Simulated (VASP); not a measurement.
# SiC in VASP: single point with PBE+D4

Aim: the single point of SiC with PBE+D4.

All numbers are computed with VASP 6.6.1; they aren't measurements. Logs are shortened: lines on timing, memory, paths and dates and some standing lists are left out, and cuts for length are marked.

## Step 1: The cell of the first run

The cell holds a slab with vacuum, 2 atoms: a = 3.066 Å, b = 3.066 Å, c = 22.600 Å, α = 90.00°, β = 90.00°, γ = 120.00°.

## Step 2: Single point, PBE+D4

Input file INCAR:

```
PREC = Accurate
ENCUT = 520
EDIFF = 1E-6
ISMEAR = 0
SIGMA = 0.04
LREAL = False
LASPH = True
NELM = 120
ALGO = Normal
ISIF = 2
LWAVE = False
LCHARG = False
LDIPOL = True
IDIPOL = 3
DIPOL = 0.5 0.5 0.336
GGA = PE
IVDW = 13
NBANDS = 11
GGA_COMPAT = False
NELMDL = -8
```

Input file KPOINTS:

```
regular mesh
0
Gamma
  12 12 1
```

Input file POSCAR:

```
SiC
1.0
    3.0664177510      0.0000000000      0.0000000000
   -1.5332088755      2.6555956710      0.0000000000
    0.0000000000      0.0000000000     22.6000000000
Si C
1 1
Direct
    0.3333333333      0.6666666667      0.3358659516
    0.6666666667      0.3333333333      0.3354394833
```

Potentials or basis: VASP PAW PBE potentials, release 64 (Si, C).

The run is started by

```console
$ cat potpaw_PBE.64/Si/POTCAR potpaw_PBE.64/C/POTCAR > POTCAR
$ mpirun -np 1 vasp_std > vasp.out
```

OUTCAR:

```text
PREC = Accurate
   ENCUT = 520
   EDIFF = 1E-6
   ISMEAR = 0
   LREAL = False
   LASPH = True
   NELM = 120
   ISIF = 2
   GGA = PE
   IVDW = 13
   NELMDL = -8

 ion  position               nearest neighbor table
   1  0.333  0.667  0.336-   2 1.77   2 1.77   2 1.77
   2  0.667  0.333  0.335-   1 1.77   1 1.77   1 1.77

  LATTYP: Found a hexagonal cell.
 ALAT       =     3.0664177510
 C/A-ratio  =     7.3701634399

  Lattice vectors:

 A1 = (   3.0664177510,   0.0000000000,   0.0000000000)
 A2 = (  -1.5332088755,   2.6555956710,   0.0000000000)
 A3 = (   0.0000000000,   0.0000000000,  22.6000000000)

Analysis of symmetry for initial positions (statically):
=====================================================================
 Subroutine PRICEL returns:
 Original cell was already a primitive cell.

 Routine SETGRP: Setting up the symmetry group for a
 hexagonal supercell.

 Subroutine GETGRP returns: Found  6 space group operations
 (whereof  6 operations were pure point group operations)
 out of a pool of 24 trial point group operations.

The static configuration has the point symmetry C_3v.

Analysis of symmetry for dynamics (positions and initial velocities):
=====================================================================
 Subroutine PRICEL returns:
 Original cell was already a primitive cell.

 Routine SETGRP: Setting up the symmetry group for a
 hexagonal supercell.

 Subroutine GETGRP returns: Found  6 space group operations
 (whereof  6 operations were pure point group operations)
 out of a pool of 24 trial point group operations.

The dynamic configuration has the point symmetry C_3v.

 Subroutine INISYM returns: Found  6 space group operations
 (whereof  6 operations are pure point group operations),
 and found     1 'primitive' translations

----------------------------------------------------------------------------------------

                                     Primitive cell

  volume of cell :     184.0355

  direct lattice vectors                    reciprocal lattice vectors
     3.066417751  0.000000000  0.000000000     0.326113427  0.188281675  0.000000000
    -1.533208875  2.655595671  0.000000000     0.000000000  0.376563349  0.000000000
     0.000000000  0.000000000 22.600000000     0.000000000  0.000000000  0.044247788

  length of vectors
     3.066417751  3.066417751 22.600000000     0.376563349  0.376563349  0.044247788

  position of ions in fractional coordinates (direct lattice)
     0.333333333  0.666666667  0.335865952
     0.666666667  0.333333333  0.335439483

  ion indices of the primitive-cell ions
   primitive index   ion index
                 1           1
                 2           2

----------------------------------------------------------------------------------------

 KPOINTS: regular mesh

Automatic generation of k-mesh.
 Grid dimensions read from file:
 generate k-points for:   12   12    1

 Generating k-lattice:

  Cartesian coordinates                     Fractional coordinates (reciprocal lattice)
     0.027176119  0.015690140  0.000000000     0.083333333  0.000000000  0.000000000
     0.000000000  0.031380279  0.000000000     0.000000000  0.083333333  0.000000000
     0.000000000  0.000000000  0.044247788     0.000000000  0.000000000  1.000000000

  Length of vectors
     0.031380279  0.031380279  0.044247788

  Shift w.r.t. Gamma in fractional coordinates (k-lattice)
     0.000000000  0.000000000  0.000000000

 Subroutine IBZKPT returns following result:
 ===========================================

 Found     19 irreducible k-points:

 Following reciprocal coordinates:
            Coordinates               Weight
  0.000000  0.000000  0.000000      1.000000
  0.083333  0.000000  0.000000      6.000000
  0.166667 -0.000000  0.000000      6.000000
  0.250000 -0.000000  0.000000      6.000000
  0.333333 -0.000000  0.000000      6.000000
  0.416667 -0.000000  0.000000      6.000000
[... 11 lines left out ...]
  0.333333  0.250000  0.000000     12.000000
  0.333333  0.333333  0.000000      2.000000
   k-points           NKPTS =     19   k-points in BZ     NKDIM =     19   number of bands    NBANDS=     11
   number of dos      NEDOS =    301   number of ions     NIONS =      2
   total plane-waves  NPLWV =  96768
   dimension x,y,z NGX =    24 NGY =   24 NGZ =  168
   dimension x,y,z NGXF=    48 NGYF=   48 NGZF=  336
   ions per type =               1   1
   NGX,Y,Z   is equivalent  to a cutoff of  13.01, 13.01, 12.36 a.u.
   NGXF,Y,Z  is equivalent  to a cutoff of  26.02, 26.02, 24.72 a.u.
 SYSTEM =  unknown system
   PREC   = accura    normal or accurate (medium, high low for compatibility)
   ISTART =      0    job   : 0-new  1-cont  2-samecut
   ICHARG =      2    charge: 1-file 2-atom 10-const
   ISPIN  =      1    spin polarized calculation?
   LNONCOLLINEAR =      F non collinear calculations
   LSORBIT =      F    spin-orbit coupling
   LASPH  =      T    aspherical Exc in radial PAW
   ENCUT  =  520.0 eV  38.22 Ry    6.18 a.u.   5.70  5.70 42.02*2*pi/ulx,y,z
   NELM   =    120;   NELMIN=  2; NELMDL= -8     # of ELM steps
   EDIFF  = 0.1E-05   stopping-criterion for ELM
   LREAL  =      F    real-space projection
   EDIFFG = 0.1E-04   stopping-criterion for IOM
   NSW    =      0    number of steps for IOM
   IBRION =     -1    ionic relax: 0-MD 1-quasi-New 2-CG
   NFREE  =      0    steps in history (QN), initial steepest desc. (CG)
   ISIF   =      2    stress and relaxation
   ISYM   =      2    0-nonsym 1-usesym 2-fastsym
   POTIM  = 0.5000    time-step for ionic-motion
   TEBEG  =    0.0;   TEEND  =   0.0 temperature during run
   PSTRESS=    0.0 pullay stress
   NELECT =       8.0000    total number of electrons
   NUPDOWN=      -1.0000    fix difference up-down
   EMIN   =  10.00;   EMAX   =-10.00  energy-range for DOS
   EFERMI =   0.00;   METHOD = LEGACY
   ISMEAR =     0;   SIGMA  =   0.04  broadening in eV -4-tet -1-fermi 0-gaus
   EFERMI_NEDOS =   21; number of points for ismear=-14 and -15
   IALGO  =     38    algorithm
   IMIX   =      4    mixing-type and parameters
     AMIX     =   0.40;   BMIX     =  1.00
     AMIX_MAG =   1.60;   BMIX_MAG =  1.00
  volume/ion in A,a.u.               =      92.02       620.97
  Fermi-wavevector in a.u.,A,eV,Ry     =   0.575622  1.087768  4.508168  0.331341
  Thomas-Fermi vector in A             =   1.617792
   LORBIT       =      0    0 simple, 1 ext, 2 COOP (PROOUT), +10 PAW based schemes
   GGA     = PE    functional components
   LHFCALC =     F    Hartree Fock is set to
   AEXX    =    0.0000 exact exchange contribution
   IVDW    =    13    specifies the selected vdW correction
   LEPSILON=     F    determine dielectric tensor
   LRPA    =     F    only Hartree local field effects (RPA)
 non-spin polarized calculation
 Gauss-broadening in eV      SIGMA  =   0.04
  energy-cutoff  :      520.00
  volume of cell :      184.04
 maximum number of plane-waves:      4992
 NGX is ok and might be reduce to    24
   NGX = 11   NGY = 11   NGZ = 85

 number of electron       7.9999999 magnetization

 dipolmoment           0.000000      0.000000     -0.002279 electrons x Angstroem

 Free energy of the ion-electron system (eV)
  ---------------------------------------------------
  ext. energy  EPLUGINS =         0.00000000
  ---------------------------------------------------
  free energy    TOTEN  =       -14.04192142 eV

  energy without entropy =      -14.04192142  energy(sigma->0) =      -14.04192142

 E-fermi :  -3.3755     XC(G=0):  -1.9450

 val. band max:       -3.5409050723   @ k =   0.3333   0.3333   0.0000
 cond. band min:      -0.9467381110   @ k =   0.5000  -0.0000   0.0000
 fundamental gap:      2.5941669613
 Fermi energy:        -3.3755436244

 k-point     1 :       0.0000    0.0000    0.0000
  band No.  band energies     occupation
      1     -17.3359      2.00000
      2      -7.3849      2.00000
      3      -4.8304      2.00000
      4      -4.8304      2.00000
      5      -0.4376      0.00000
      6       1.1698      0.00000
      7       1.4994      0.00000
      8       2.1763      0.00000
      9       2.2063      0.00000
     10       3.3696      0.00000
     11       3.7715      0.00000

 k-point     2 :       0.0833    0.0000    0.0000
  band No.  band energies     occupation
      1     -17.2193      2.00000
      2      -7.2627      2.00000
      3      -5.3286      2.00000
      4      -4.9673      2.00000
      5      -0.2540      0.00000
      6       1.3042      0.00000
      7       1.6502      0.00000
      8       2.3391      0.00000
      9       2.3435      0.00000
     10       3.4901      0.00000
     11       3.8621      0.00000

 k-point     3 :       0.1667   -0.0000    0.0000
  band No.  band energies     occupation
      1     -16.8732      2.00000
      2      -6.9001      2.00000
      3      -6.5332      2.00000
      4      -5.3066      2.00000
      5       0.1877      0.00000
      6       1.6836      0.00000
      7       2.0815      0.00000
      8       2.5935      0.00000
      9       2.7256      0.00000
     10       3.2687      0.00000
     11       3.9271      0.00000
[... 197 lines left out ...]
 k-point    18 :       0.3333    0.2500    0.0000
  band No.  band energies     occupation
      1     -13.9438      2.00000
      2     -10.8079      2.00000
      3      -8.7511      2.00000
      4      -3.8127      2.00000
      5      -0.7228      0.00000
      6       3.3645      0.00000
      7       3.8255      0.00000
      8       4.9444      0.00000
      9       6.6306      0.00000
     10       6.7893      0.00000
     11       7.0862      0.00000

 k-point    19 :       0.3333    0.3333    0.0000
  band No.  band energies     occupation
      1     -13.7056      2.00000
      2     -10.7836      2.00000
      3      -9.2633      2.00000
      4      -3.5409      2.00000
      5      -0.8959      0.00000
      6       3.4026      0.00000
      7       3.8565      0.00000
      8       5.4065      0.00000
      9       7.1035      0.00000
     10       8.0188      0.00000
     11       8.1334      0.00000

------------------------ aborting loop because EDIFF is reached ----------------------------------------

 vacuum level on the upper side and lower side of the slab       (xc-potential included)        -0.033         0.016

  DFT-D4 for vdW energy calculation

  Edisp (eV):   -0.30035

  FORCE on cell =-STRESS in cart. coord.  units (eV):
  Direction    XX          YY          ZZ          XY          YZ          ZX
  --------------------------------------------------------------------------------------
  -------------------------------------------------------------------------------------
  Total       1.46154     1.46154    -0.00704     0.00000     0.00000     0.00000
  in kB      12.72385    12.72385    -0.06132     0.00000     0.00000     0.00000
  external pressure =        8.46 kB  Pullay stress =        0.00 kB

 VOLUME and BASIS-vectors are now :
 -----------------------------------------------------------------------------
  energy-cutoff  :      520.00
  volume of cell :      184.04
      direct lattice vectors                 reciprocal lattice vectors
     3.066417751  0.000000000  0.000000000     0.326113427  0.188281675  0.000000000
    -1.533208875  2.655595671  0.000000000     0.000000000  0.376563349  0.000000000
     0.000000000  0.000000000 22.600000000     0.000000000  0.000000000  0.044247788

 POSITION                                       TOTAL-FORCE (eV/Angst)
 -----------------------------------------------------------------------------------
     -0.00000      1.77040      7.59057        -0.000000      0.000000     -0.053136
      1.53321      0.88520      7.58093         0.000000     -0.000000      0.053136
 -----------------------------------------------------------------------------------
    total drift:                                0.000000     -0.000000      0.000148

  FREE ENERGIE OF THE ION-ELECTRON SYSTEM (eV)
  ---------------------------------------------------
  free  energy   TOTEN  =       -14.3422723119 eV

  energy  without entropy=      -14.3422723119  energy(sigma->0) =      -14.34227231

 vacuum level on the upper side and lower side of the slab         1.439         1.490
```

Wall time 65 s (1 thread of Intel Xeon Platinum 8259CL at 2.50GHz (Skylake/Cascade Lake), shared host); peak memory 0.3 GiB.

Results:

| Item | Value |
| --- | --- |
| Free energy | -14.3423 eV |
| Largest force | 0.053 eV/Å |
| Band gap on the k mesh | 2.59 eV (least direct gap 2.65 eV) |
| Dispersion energy per atom | -0.150 eV |

Forces on the atoms (eV/Å):
```
Si   0.000  0.000 -0.053
C    0.000  0.000  0.053
```
